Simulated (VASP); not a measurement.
# PbSe (Fm-3m) in VASP: phonons with PBE+D3(BJ)

Aim: the phonons of PbSe with PBE+D3(BJ).

All numbers are computed with VASP 6.6.1; they aren't measurements. Logs are shortened: lines on timing, memory, paths and dates and some standing lists are left out, and cuts for length are marked.

### 1 The cell of the first run

It takes space group Fm-3m (No. 225, cubic). The conventional cell has a = 5.941 Å, b = 5.941 Å, c = 5.941 Å, α = 90.00°, β = 90.00°, γ = 90.00°. Within 3.9 Å of Pb (site symmetry m-3m) lie 6 Se at 2.97 Å. Within 3.9 Å of Se (site symmetry m-3m) lie 6 Pb at 2.97 Å.

### 2 Phonons, PBE+D3(BJ)

Contents of INCAR:

```
SYSTEM = PbSe
ALGO = Normal ; EDIFF = 1E-8
ENCUT = 500 ; GGA = PE
GGA_COMPAT = .False. ; IBRION = 6
ISIF = 2 ; ISMEAR = 0
IVDW = 12 ; LASPH = .True.
LCHARG = .False. ; LREAL = .False.
LWAVE = .False. ; NBANDS = 17
NELM = 120 ; NFREE = 2
NSW = 1 ; POTIM = 0.015
PREC = Accurate ; SIGMA = 0.01
```

Contents of KPOINTS:

```
k-points
0
Gamma
  10 10 10
  0 0 0
```

Contents of POSCAR:

```
PbSe
1.0
    0.0000000000      2.9707123633      2.9707123633
    2.9707123633      0.0000000000      2.9707123633
    2.9707123633      2.9707123633      0.0000000000
Pb Se
1 1
Direct
    0.0000000000      0.0000000000      0.0000000000
    0.5000000000      0.5000000000      0.5000000000
```

Potentials or basis: VASP PAW PBE potentials, release 64 (Pb_d, Se).

The run is started by

```console
cat potpaw_PBE.64/Pb_d/POTCAR potpaw_PBE.64/Se/POTCAR > POTCAR
mpirun -np 1 vasp_std > vasp.out
```

OUTCAR:

```text
SYSTEM = PbSe
   EDIFF = 1E-8
   ENCUT = 500
   GGA = PE
   IBRION = 6
   ISIF = 2
   ISMEAR = 0
   IVDW = 12
   LASPH = .True.
   LREAL = .False.
   NELM = 120
   NFREE = 2
   NSW = 1
   POTIM = 0.015
   PREC = Accurate
 IVDW          = 12

 ion  position               nearest neighbor table
   1  0.000  0.000  0.000-   2 2.97   2 2.97   2 2.97   2 2.97   2 2.97   2 2.97
   2  0.500  0.500  0.500-   1 2.97   1 2.97   1 2.97   1 2.97   1 2.97   1 2.97

  LATTYP: Found a face centered cubic cell.
 ALAT       =     5.9414247266

  Lattice vectors:

 A1 = (   0.0000000000,   2.9707123633,   2.9707123633)
 A2 = (   2.9707123633,   0.0000000000,   2.9707123633)
 A3 = (   2.9707123633,   2.9707123633,   0.0000000000)

Analysis of symmetry for initial positions (statically):
=====================================================================
 Subroutine PRICEL returns:
 Original cell was already a primitive cell.

 Routine SETGRP: Setting up the symmetry group for a
 face centered cubic supercell.

 Subroutine GETGRP returns: Found 48 space group operations
 (whereof 48 operations were pure point group operations)
 out of a pool of 48 trial point group operations.

The static configuration has the point symmetry O_h .

Analysis of symmetry for dynamics (positions and initial velocities):
=====================================================================
 Subroutine PRICEL returns:
 Original cell was already a primitive cell.

 Routine SETGRP: Setting up the symmetry group for a
 face centered cubic supercell.

 Subroutine GETGRP returns: Found 48 space group operations
 (whereof 48 operations were pure point group operations)
 out of a pool of 48 trial point group operations.

The dynamic configuration has the point symmetry O_h .

 Subroutine INISYM returns: Found 48 space group operations
 (whereof 48 operations are pure point group operations),
 and found     1 'primitive' translations

----------------------------------------------------------------------------------------

                                     Primitive cell

  volume of cell :      52.4339

  direct lattice vectors                    reciprocal lattice vectors
     0.000000000  2.970712363  2.970712363    -0.168309799  0.168309799  0.168309799
     2.970712363  0.000000000  2.970712363     0.168309799 -0.168309799  0.168309799
     2.970712363  2.970712363  0.000000000     0.168309799  0.168309799 -0.168309799

  length of vectors
     4.201221714  4.201221714  4.201221714     0.291521123  0.291521123  0.291521123

  position of ions in fractional coordinates (direct lattice)
     0.000000000  0.000000000  0.000000000
     0.500000000  0.500000000  0.500000000

  ion indices of the primitive-cell ions
   primitive index   ion index
                 1           1
                 2           2

----------------------------------------------------------------------------------------

 KPOINTS: k-points

Automatic generation of k-mesh.
 Grid dimensions read from file:
 generate k-points for:   10   10   10

 Generating k-lattice:

  Cartesian coordinates                     Fractional coordinates (reciprocal lattice)
    -0.016830980  0.016830980  0.016830980     0.100000000  0.000000000  0.000000000
     0.016830980 -0.016830980  0.016830980     0.000000000  0.100000000  0.000000000
     0.016830980  0.016830980 -0.016830980     0.000000000  0.000000000  0.100000000

  Length of vectors
     0.029152112  0.029152112  0.029152112

  Shift w.r.t. Gamma in fractional coordinates (k-lattice)
     0.000000000  0.000000000  0.000000000

 Subroutine IBZKPT returns following result:
 ===========================================

 Found     47 irreducible k-points:

 Following reciprocal coordinates:
            Coordinates               Weight
  0.000000  0.000000  0.000000      1.000000
  0.100000  0.000000  0.000000      8.000000
  0.200000  0.000000  0.000000      8.000000
  0.300000  0.000000  0.000000      8.000000
  0.400000  0.000000  0.000000      8.000000
  0.500000  0.000000  0.000000      4.000000
[... 16 lines left out ...]
  0.300000  0.300000  0.000000      6.000000
  0.400000  0.300000  0.000000     24.000000
 [... further k-points ...]
   k-points           NKPTS =     47   k-points in BZ     NKDIM =     47   number of bands    NBANDS=     17
   number of dos      NEDOS =    301   number of ions     NIONS =      2
   total plane-waves  NPLWV =  32768
   dimension x,y,z NGX =    32 NGY =   32 NGZ =   32
   dimension x,y,z NGXF=    64 NGYF=   64 NGZF=   64
   ions per type =               1   1
   NGX,Y,Z   is equivalent  to a cutoff of  12.66, 12.66, 12.66 a.u.
   NGXF,Y,Z  is equivalent  to a cutoff of  25.33, 25.33, 25.33 a.u.
 SYSTEM =  PbSe
   PREC   = accura    normal or accurate (medium, high low for compatibility)
   ISTART =      0    job   : 0-new  1-cont  2-samecut
   ICHARG =      2    charge: 1-file 2-atom 10-const
   ISPIN  =      1    spin polarized calculation?
   LNONCOLLINEAR =      F non collinear calculations
   LSORBIT =      F    spin-orbit coupling
   LASPH  =      T    aspherical Exc in radial PAW
   ENCUT  =  500.0 eV  36.75 Ry    6.06 a.u.   7.66  7.66  7.66*2*pi/ulx,y,z
   NELM   =    120;   NELMIN=  2; NELMDL= -5     # of ELM steps
   EDIFF  = 0.1E-07   stopping-criterion for ELM
   LREAL  =      F    real-space projection
   EDIFFG = 0.1E-06   stopping-criterion for IOM
   NSW    =     61    number of steps for IOM
   IBRION =      6    ionic relax: 0-MD 1-quasi-New 2-CG
   NFREE  =      2    steps in history (QN), initial steepest desc. (CG)
   ISIF   =      2    stress and relaxation
   ISYM   =      2    0-nonsym 1-usesym 2-fastsym
   POTIM  = 0.0150    time-step for ionic-motion
   TEBEG  =    0.0;   TEEND  =   0.0 temperature during run
   PSTRESS=    0.0 pullay stress
   NELECT =      20.0000    total number of electrons
   NUPDOWN=      -1.0000    fix difference up-down
   EMIN   =  10.00;   EMAX   =-10.00  energy-range for DOS
   EFERMI =   0.00;   METHOD = LEGACY
   ISMEAR =     0;   SIGMA  =   0.01  broadening in eV -4-tet -1-fermi 0-gaus
   EFERMI_NEDOS =   21; number of points for ismear=-14 and -15
   IALGO  =     38    algorithm
   IMIX   =      4    mixing-type and parameters
     AMIX     =   0.40;   BMIX     =  1.00
     AMIX_MAG =   1.60;   BMIX_MAG =  1.00
  volume/ion in A,a.u.               =      26.22       176.92
  Fermi-wavevector in a.u.,A,eV,Ry     =   1.187265  2.243605 19.178738  1.409598
  Thomas-Fermi vector in A             =   2.323420
   LORBIT       =      0    0 simple, 1 ext, 2 COOP (PROOUT), +10 PAW based schemes
   GGA     = PE    functional components
   LHFCALC =     F    Hartree Fock is set to
   AEXX    =    0.0000 exact exchange contribution
   IVDW    =    12    specifies the selected vdW correction
   LEPSILON=     F    determine dielectric tensor
   LRPA    =     F    only Hartree local field effects (RPA)
 finite differences with symmetry
 non-spin polarized calculation
 Gauss-broadening in eV      SIGMA  =   0.01
  energy-cutoff  :      500.00
  volume of cell :       52.43
 maximum number of plane-waves:      1363
   NGX = 15   NGY = 15   NGZ = 15

--------------------------------------- Ionic step        1  -------------------------------------------

 number of electron      19.9999998 magnetization

 Free energy of the ion-electron system (eV)
  ---------------------------------------------------
  ext. energy  EPLUGINS =         0.00000000
  ---------------------------------------------------
  free energy    TOTEN  =        -8.01446180 eV

  energy without entropy =       -8.01446163  energy(sigma->0) =       -8.01446172

------------------------ aborting loop because EDIFF is reached ----------------------------------------

 Edisp (eV)   -0.80724

 E8    (eV) :    -0.3762
[... 151 lines left out ...]
--------------------------------------- Ionic step        5  -------------------------------------------

 number of electron      19.9999998 magnetization

 Free energy of the ion-electron system (eV)
  ---------------------------------------------------
  ext. energy  EPLUGINS =         0.00000000
  ---------------------------------------------------
  free energy    TOTEN  =        -8.01432691 eV

  energy without entropy =       -8.01432691  energy(sigma->0) =       -8.01432691

 E-fermi :   6.3095     XC(G=0):  -9.9515

 val. band max:        6.2765718502   @ k =   0.5000   0.0000   0.0000
 cond. band min:       6.3424298768   @ k =   0.5000   0.0000   0.0000
 fundamental gap:      0.0658580266
 Fermi energy:         6.3094961433

 k-point     1 :       0.0000    0.0000    0.0000
  band No.  band energies     occupation
      1     -10.7843      2.00000
      2     -10.7843      2.00000
      3     -10.7832      2.00000
      4     -10.7832      2.00000
      5     -10.7832      2.00000
      6      -8.1746      2.00000
[... 457 lines left out ...]
      4     -10.7358      2.00000
      5     -10.7322      2.00000
      6      -6.8291      2.00000
[... 9 lines left out ...]
     16      17.0638      0.00000
     17      17.8147      0.00000

 [... further k-points ...]

------------------------ aborting loop because EDIFF is reached ----------------------------------------

 Edisp (eV)   -0.80725

 E8    (eV) :    -0.3762
[... 25 lines left out ...]
  FREE ENERGIE OF THE ION-ELECTRON SYSTEM (eV)
  ---------------------------------------------------
  free  energy   TOTEN  =        -8.8215728975 eV

  energy  without entropy=       -8.8215728966  energy(sigma->0) =       -8.82157290

 INTERNAL STRAIN TENSORS FROM DISPLACED ATOMS
 ============================================

 INTERNAL STRAIN TENSOR FOR ION    1 for displacements in x,y,z  (eV/Angst):
          X           Y           Z          XY          YZ          ZX
  --------------------------------------------------------------------------------
  x     0.00000     0.00000     0.00000     0.00000     0.00000     0.00000
  y     0.00000     0.00000     0.00000     0.00000     0.00000     0.00000
  z     0.00000     0.00000     0.00000     0.00000     0.00000     0.00000

 INTERNAL STRAIN TENSOR FOR ION    2 for displacements in x,y,z  (eV/Angst):
          X           Y           Z          XY          YZ          ZX
  --------------------------------------------------------------------------------
  x     0.00000     0.00000     0.00000     0.00000     0.00000     0.00000
  y     0.00000     0.00000     0.00000     0.00000     0.00000     0.00000
  z     0.00000     0.00000     0.00000     0.00000     0.00000     0.00000

 Eigenvectors and eigenvalues of the dynamical matrix
 ----------------------------------------------------

   1 f  =    2.343735 THz    14.726120 2PiTHz   78.178576 cm-1     9.692904 meV
             X         Y         Z           dx          dy          dz
      0.000000  0.000000  0.000000     0.372391    0.372391   -0.000000
      2.970712  2.970712  2.970712    -0.601103   -0.601103   -0.000000
[... 21 lines left out ...]
   6 f/i=    0.003722 THz     0.023385 2PiTHz    0.124148 cm-1     0.015392 meV
             X         Y         Z           dx          dy          dz
      0.000000  0.000000  0.000000     0.635228   -0.431251    0.364909
      2.970712  2.970712  2.970712     0.393532   -0.267165    0.226066

 ELASTIC MODULI CONTR FROM IONIC RELAXATION (kBar)
 Direction    XX          YY          ZZ          XY          YZ          ZX
 --------------------------------------------------------------------------------
 XX           0.0000      0.0000      0.0000      0.0000      0.0000      0.0000
 YY           0.0000      0.0000      0.0000      0.0000      0.0000      0.0000
 ZZ           0.0000      0.0000      0.0000      0.0000      0.0000      0.0000
 XY           0.0000      0.0000      0.0000      0.0000      0.0000      0.0000
 YZ           0.0000      0.0000      0.0000      0.0000      0.0000      0.0000
 ZX           0.0000      0.0000      0.0000      0.0000      0.0000      0.0000
 --------------------------------------------------------------------------------
```

It took 2.4 min on 1 thread of Intel Xeon (Emerald Rapids), shared host; peak memory 0.33 GiB.

Results:

- Highest phonon frequency at Γ, LO-TO splitting left out: 78 cm⁻¹
- Dispersion energy per atom: -0.404 eV

Phonon frequencies in cm⁻¹ (negative: imaginary):
| q point | frequencies |
| --- | --- |
| (0.000, 0.000, 0.000) | 0 0 0 78 78 78 |

Caveat: the cell stands under pressure or tension, which shifts response properties; spin-orbit coupling is left out, which moves the levels of the heavy elements.
